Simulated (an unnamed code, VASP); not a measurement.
# One calculation of Zr3Co2As4, two programs

File POSCAR:

```
Zr3Co2As4
1.0
    0.0000000000      3.9926800000      0.0000000000
    7.5091350000     -1.9963400000      0.0000000000
    2.5215350000      0.0000000000     -5.8982580000
Zr Co As
3 2 4
Direct
    0.1437000000      0.2874000000      0.4185600000
    0.8563000000      0.7126000000      0.5814400000
    0.0000000000      0.0000000000      0.0000000000
    0.3283800000      0.6567600000      0.9634100000
    0.6716200000      0.3432400000      0.0365900000
    0.2063800000      0.4127600000      0.8326700000
    0.7936200000      0.5872400000      0.1673300000
    0.4889500000      0.9779000000      0.6797200000
    0.5110500000      0.0221000000      0.3202800000
```

The input INCAR.step1:

```
SYSTEM = Zr3Co2As4
  PREC = Accurate
  ENCUT = 520
  ISMEAR = -1
  SIGMA = 0.1172
  LREAL = .False.
  LASPH = .True.
  NELM = 100
  NBANDS = 47
  GGA = PE
  ALGO = Normal
  EDIFF = 1E-4
  LWAVE = .True.
  LCHARG = .False.
```

INCAR.step2

```
SYSTEM = Zr3Co2As4
  PREC = Accurate
  ENCUT = 520
  EDIFF = 1E-6
  ISMEAR = -1
  SIGMA = 0.1172
  LREAL = .False.
  LASPH = .True.
  NELM = 100
  ALGO = Normal
  ISIF = 2
  LWAVE = .False.
  LCHARG = .False.
  METAGGA = R2SCAN
  LMIXTAU = .True.
  NBANDS = 47
  ISTART = 1
```

The input KPOINTS:

```
regular mesh
0
Gamma
  6 6 4
  0 0 0
```

Input for the unnamed code:

```yaml
crystal:
  lattice:
    - [0.0, 3.99268, 0.0]
    - [7.509135, -1.99634, 0.0]
    - [2.521535, 0.0, -5.898258]
  atoms:
    - { symbol: Zr, position: [0.1437, 0.2874, 0.41856] }
    - { symbol: Zr, position: [0.8563, 0.7126, 0.58144] }
    - { symbol: Zr, position: [0.0, 0.0, 0.0] }
    - { symbol: Co, position: [0.32838, 0.65676, 0.96341] }
    - { symbol: Co, position: [0.67162, 0.34324, 0.03659] }
    - { symbol: As, position: [0.20638, 0.41276, 0.83267] }
    - { symbol: As, position: [0.79362, 0.58724, 0.16733] }
    - { symbol: As, position: [0.48895, 0.9779, 0.67972] }
    - { symbol: As, position: [0.51105, 0.0221, 0.32028] }
  symmetry: { tolerance: 0.0003 }
kpoints:
  mp_grid: { grid: [6, 6, 4], shift: [0, 0, 0] }
  band_path:
    path:
      - [0.0, 0.0, 0.0]
      - [0.54179805, -0.27089903, 0.0]
      - [0.45820195, -0.72910097, 0.0]
      - [0.0, -0.5, 0.0]
      - [0.0, 0.0, 0.0]
      - [0.0, -0.5, -0.5]
      - [0.49666968, -0.74833484, -0.5]
      - [0.50333032, -0.25166516, -0.5]
      - [0.0, 0.0, -0.5]
      - [0.0, 0.0, 0.0]
      - [0.5, -0.5, -0.5]
    npoints: 7
magnetization:
  spin_polarized: false
scf:
  occupations: { method: fermi_dirac, width: 0.1172 }
  lower_state_search: "off"
  max_iter: 200
hamiltonian:
  pseudopotentials: { kind: paw }
  xc: r2scan
basis:
  ecutwfc: 500
  fft_grid_basis: typed
output:
  forces: true
  stress: true
  eigenvalues: true
  populations: true
  elf: true
  write_potential: true
  volumetric_format: npy
  dos:
    e_range: [-12, 8]
    de: 0.05
    projected: { site_lists: { As: [As], Co: [Co], Zr: [Zr] } }
  write_density: true
checkpoint:
  read: saved_state
```

Alike in both runs: task single point; functional r2SCAN; k mesh 6 × 6 × 4; occupations fermi-dirac, width 0.1172 eV; no spin polarisation.

|  | VASP | unnamed code |
| --- | --- | --- |
| version | VASP 6.6.1 | unnamed code |
| potentials or method | VASP PAW PBE potentials, release 64 (Zr_sv, Co, As) | PAW plane waves |
| plane-wave cutoff (eV) | 520 | 500 |
| valence electrons in the cell | 74 | 130 |

VASP gave:

- pressure (GPa): -11.3
- traceless stress, the component that is largest in VASP (GPa): 5.50
- rms of the force components (eV/Å): 1.400

Q: Estimate the unnamed code's values.

A: Pressure (GPa): -11.4; traceless stress, the component that is largest in VASP (GPa): 5.45; rms of the force components (eV/Å): 1.381.

VASP's potentials were made for PBE, not for r2SCAN. Atom by atom the forces differ by 0.021 eV/Å (rms over components). VASP's potentials hold 74 valence electrons a cell and the unnamed code's 130, so a difference there can come from the potentials and not from the codes.
